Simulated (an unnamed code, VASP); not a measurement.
**SrMg: VASP beside the unnamed code**

Contents of INCAR:

```
SYSTEM = SrMg
PREC = Accurate
ENCUT = 520
EDIFF = 1E-6
ISMEAR = -1
SIGMA = 0.15
LREAL = .False.
LASPH = .True.
NELM = 80
ALGO = Normal
ISIF = 2
LWAVE = .False.
LCHARG = .False.
GGA = CA
NBANDS = 13
```

Contents of KPOINTS:

```
Automatic mesh
0
Gamma
  4 4 4
  0 0 0
```

POSCAR

```
SrMg
1.0
    0.0000000000      3.4995140000      3.4995140000
    3.4995140000      0.0000000000      3.4995140000
    3.4995140000      3.4995140000      0.0000000000
Sr Mg
1 1
Direct
    0.5300000000      0.5000000000      0.5000000000
    0.0000000000      0.0000000000      0.0000000000
```

Input for the unnamed code:

```yaml
crystal:
  lattice:
    - [0.0, 3.499514, 3.499514]
    - [3.499514, 0.0, 3.499514]
    - [3.499514, 3.499514, 0.0]
  atoms:
    - { symbol: Sr, position: [0.53, 0.5, 0.5] }
    - { symbol: Mg, position: [0.0, 0.0, 0.0] }
kpoints:
  mp_grid:
    grid: [4, 4, 4]
hamiltonian:
  xc: lda
scf:
  convergence:
    dr2_threshold: 1.0e-06
  mixing:
    algorithm: broyden
    preconditioner: none
  occupations:
    method: fermi_dirac
    width: 0.15
output:
  forces: true
```

Alike in both runs: task single point; functional LDA; k mesh 4 × 4 × 4; occupations fermi-dirac, width 0.15 eV; no spin polarisation.

|  | VASP | unnamed code |
| --- | --- | --- |
| version | VASP 6.6.1 | unnamed code |
| potentials or method | VASP PAW LDA potentials, release 64 (Sr_sv, Mg) | plane waves, PAW |
| plane-wave cutoff (eV) | 520 | 420 |
| valence electrons in the cell | 12 | 20 |

|  | VASP | unnamed code | unnamed code less VASP |
| --- | --- | --- | --- |
| gap on the k mesh at the Fermi level (eV) | none | none | - |
| rms of the force components (eV/Å) | 0.147 | 0.145 | -0.0026 |

LDA's correlation is that of Perdew and Zunger in VASP and of Perdew and Wang (1992) in the unnamed code. Atom by atom the forces differ by 0.003 eV/Å (rms over components). A gap of «none» marks a metal or a gap that the smearing closes. VASP's potentials hold 12 valence electrons a cell and the unnamed code's 20, so a difference there can come from the potentials and not from the codes. The unnamed code's warnings: force scf threshold loose.

The k mesh is coarse, so the values compare programs but aren't converged.
